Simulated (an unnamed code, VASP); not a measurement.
Two plane-wave programs on Sr2Be

File INCAR:

```
PREC = Accurate
ENCUT = 600
EDIFF = 1E-7
ISMEAR = 0
SIGMA = 0.1
LREAL = False
LASPH = True
NELM = 120
ALGO = Normal
ISIF = 3
LWAVE = False
LCHARG = False
GGA = PE
IBRION = 2
NSW = 100
EDIFFG = -0.01
GGA_COMPAT = False
NELMIN = 4
```

File KPOINTS:

```
Automatic mesh
0
Gamma
  8 8 8
```

File POSCAR:

```
Sr2Be
1.0
   -3.8414493390      3.8414493390      3.6163192543
    3.8414493390     -3.8414493390      3.6163192543
    3.8414493390      3.8414493390     -3.6163192543
Sr Be
4 2
Direct
    0.6870834480      0.1870834480      0.8741668959
    0.1870834480      0.3129165520      0.5000000000
    0.3129165520      0.8129165520      0.1258331041
    0.8129165520      0.6870834480      0.5000000000
    0.2500000000      0.2500000000      0.0000000000
    0.7500000000      0.7500000000      0.0000000000
```

Input for the unnamed code:

```yaml
crystal:
  lattice:
    - [-3.841449339, 3.841449339, 3.6163192543]
    - [3.841449339, -3.841449339, 3.6163192543]
    - [3.841449339, 3.841449339, -3.6163192543]
  atoms:
    - { symbol: Sr, position: [0.687083448, 0.187083448, 0.8741668959] }
    - { symbol: Sr, position: [0.187083448, 0.312916552, 0.5] }
    - { symbol: Sr, position: [0.312916552, 0.812916552, 0.1258331041] }
    - { symbol: Sr, position: [0.812916552, 0.687083448, 0.5] }
    - { symbol: Be, position: [0.25, 0.25, 0.0] }
    - { symbol: Be, position: [0.75, 0.75, 0.0] }
basis:
  ecutwfc: 420
kpoints:
  mp_grid: { grid: [8, 8, 8] }
hamiltonian:
  xc: pbe
scf:
  occupations: { method: gaussian, width: 0.1 }
output:
  forces: true
  stress: true
  eigenvalues: true
relax:
  adjacent_minimum: "off"
  f_tol: 0.01
  max_steps: 80
  cell: { stress_tol: 0.05 }
```

Alike in both runs: task relaxation of cell and atoms; functional PBE; k mesh 8 × 8 × 8; occupations gaussian, width 0.1 eV; no spin polarisation.

|  | VASP | unnamed code |
| --- | --- | --- |
| version | VASP 6.6.1 | unnamed code |
| potentials or method | VASP PAW PBE potentials, release 64 (Sr_sv, Be) | scalar-relativistic, plane waves, PAW |
| plane-wave cutoff (eV) | 600 | 420 |
| valence electrons in the cell | 44 | 44 |

```csv
,VASP,unnamed code,unnamed code less VASP
"gap on the k mesh at the Fermi level, each at its own relaxed structure (eV)",none,none,-
relaxed volume (Å³/atom),35.93,35.86,-0.074
relaxed length of the cell vector where the two differ most in proportion (Å),6.552,6.548,-0.0041
```

A gap of «none» marks a metal or a gap that the smearing closes.

Time and hardware:

|  | unnamed code | VASP |
| --- | --- | --- |
| wall time | 86 s | not given |
| run on | 1 thread | 1 core |
| processor | Arm Neoverse V1 | Intel Xeon Platinum 8488C (Sapphire Rapids) |
| launch command | `dft run input.yaml --threads 1 --pin off --max-ram 2560MiB --backend cpu --events-out ev --progress --plain --runs-dir out` | `mpirun -np 1 vasp_std > vasp.out` |

Each time is that of a single run on a shared host, so it is rough. The unnamed code's time covers its whole relaxation, of 4 steps. The unnamed code was a development build.
